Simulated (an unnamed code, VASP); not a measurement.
## Two plane-wave programs on C

```
C
1.0
     0.00000    1.76575    1.76575
     1.76575    0.00000    1.76575
     1.76575    1.76575    0.00000
C
2
Direct
  0.00000 0.00000 0.00000
  0.25000 0.25000 0.25000
```

Alike in both runs: task single point; functional LDA; k mesh 10 × 10 × 10; no spin polarisation.

|  | VASP | unnamed code |
| --- | --- | --- |
| version | VASP 6.6.1 | unnamed code |
| potentials or method | VASP PAW LDA potentials, release 64 (C), cutoff 600 eV | scalar-relativistic, plane waves, PAW |
| occupations | gaussian, width 0.01 eV | fixed |
| valence electrons in the cell | 8 | 8 |

The unnamed code gave:

```
gap on the k mesh at the Fermi level (eV) : 4.21
least direct gap on the mesh (eV)         : 5.62
pressure (GPa)                            : 0.0
```

**Question.** What did VASP give for the same quantities?

**Answer.** gap on the k mesh at the Fermi level (eV): 4.20; least direct gap on the mesh (eV): 5.63; pressure (GPa): 0.9.

LDA's correlation is that of Perdew and Zunger in VASP and of Perdew and Wang (1992) in the unnamed code.

Cost of the runs:

|  | VASP | unnamed code |
| --- | --- | --- |
| wall time | not given | 0.32 s |
| run on | 1 core | 4 threads |
| processor | Intel Xeon Platinum 8559C (Emerald Rapids) | Intel Xeon Platinum 8375C (Ice Lake) |
| launch command | `mpirun -np 1 vasp_std > vasp.out` | `dft run input.yaml --threads 4 --pin off --max-ram 10240MiB --backend cpu --events-out ev --progress --plain --runs-dir out` |

Each run was timed once on a shared host, so it is rough. A time includes anything else that the run computed. The unnamed code was a development build. These times show the scale of the cost.
